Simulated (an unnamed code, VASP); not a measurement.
## Two plane-wave programs on HgTe

```
CELL_PARAMETERS angstrom
0.00000 3.22350 3.22350
3.22350 0.00000 3.22350
3.22350 3.22350 0.00000
ATOMIC_POSITIONS crystal
Hg 0.00672 0.00672 0.00672
Te 0.75000 0.75000 0.75000
```

Change from the starting cell: all Hg atoms moved -0.075 Å, as atom 1 towards its neighbour atom 2 (Te) at 2.792 Å.

Alike in both runs: task single point; functional r2SCAN; k mesh 14 × 14 × 14; occupations gaussian, width 0.15 eV; no spin polarisation.

```csv
,VASP,unnamed code
version,VASP 6.6.1,unnamed code
potentials or method,"VASP PAW PBE potentials, release 64 (Hg, Te)","scalar-relativistic, plane waves, PAW"
plane-wave cutoff (eV),520,500
valence electrons in the cell,18,36
```

The unnamed code gave:

```
gap on the k mesh at the Fermi level (eV)                     : none
pressure (GPa)                                                : 2.8
traceless stress, the component that is largest in VASP (GPa) : -0.56
rms of the force components (eV/Å)                            : 0.139
```

Problem. Estimate VASP's values.

Solution. gap on the k mesh at the Fermi level (eV): none; pressure (GPa): 2.9; traceless stress, the component that is largest in VASP (GPa): -0.57; rms of the force components (eV/Å): 0.142.

VASP's potentials were made for PBE, not for r2SCAN. Atom by atom the forces differ by 0.003 eV/Å (rms over components). A gap of «none» marks a metal or a gap that the smearing closes. With one functional, cell and mesh, what is left measures potentials, basis and numerics. VASP's potentials hold 18 valence electrons a cell and the unnamed code's 36, so a difference there can come from the potentials and not from the codes.

Spin-orbit coupling is off throughout.

Run times:

|  | VASP | unnamed code |
| --- | --- | --- |
| wall time | not given | 56 s |
| run on | 1 core | 1 thread |
| processor | virtual AMD Turin | Intel Xeon Platinum 8375C (Ice Lake) |
| launch command | `mpirun -np 1 vasp_std > vasp.out` | `dft run input.yaml --threads 1 --pin off --max-ram 2560MiB --backend cpu --events-out ev --progress --plain --runs-dir out` |

Each run was timed once on a host shared with other jobs, which can slow it. A time includes anything else that the run computed. The unnamed code was a development build.
